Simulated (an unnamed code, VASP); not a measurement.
Al8H: VASP beside the unnamed code

```xyz
18
Lattice="5.7143 0.0000 0.0000 0.0000 8.0812 0.0000 0.0000 0.0000 22.2438" Properties=species:S:1:pos:R:3 pbc="T T T"
Al    1.4286    2.0203    4.0000
Al    1.4286    6.0609    4.0000
Al    4.2857    2.0203    4.0000
Al    4.2857    6.0609    4.0000
Al    0.0000    0.0000    5.4286
Al    0.0000    4.0406    5.4286
Al    2.8572    0.0000    5.4286
Al    2.8572    4.0406    5.4286
Al    1.4286    2.0203    6.9016
Al    1.4286    6.0609    6.9016
Al    4.2857    2.0203    6.9016
Al    4.2857    6.0609    6.9016
Al    0.0000    0.0000    8.2438
Al    0.0000    4.0406    8.2438
Al    2.8572    0.0000    8.2438
Al    2.8572    4.0406    8.2438
H     4.2857   -0.4595   10.2938
H     4.2857    0.4595   10.2938
```

Alike in both runs: task single point; functional PBE; k mesh 5 × 4 × 1; occupations gaussian, width 0.1 eV; no spin polarisation.

|  | VASP | unnamed code |
| --- | --- | --- |
| version | VASP 6.6.1 | unnamed code |
| potentials or method | VASP PAW PBE potentials, release 64 (Al, H) | scalar-relativistic, plane waves, PAW |
| plane-wave cutoff (eV) | 520 | 420 |
| valence electrons in the cell | 50 | 50 |

```tsv
	VASP	unnamed code	unnamed code less VASP
gap on the k mesh at the Fermi level (eV)	none	none	-
rms of the force components (eV/Å)	0.650	0.650	0.0000
```

Atom by atom the forces differ by 0.001 eV/Å (rms over components). A gap of «none» marks a metal or a gap that the smearing closes. With one functional, cell and mesh, what is left measures potentials, basis and numerics.

Cost of the runs:

|  | VASP | unnamed code |
| --- | --- | --- |
| wall time | not given | 30 s |
| run on | 1 core | 1 thread |
| processor | virtual AMD Turin | Intel Xeon Platinum 8259CL (Skylake/Cascade Lake) |
| launch command | `mpirun -np 1 vasp_std > vasp.out` | `dft run input.yaml --threads 1 --pin off --max-ram 3072MiB --backend cpu --events-out ev --progress --plain --runs-dir out` |

Each run was timed once on a host shared with other jobs, which can slow it. A run may also have computed things that aren't shown. The unnamed code was a development build.
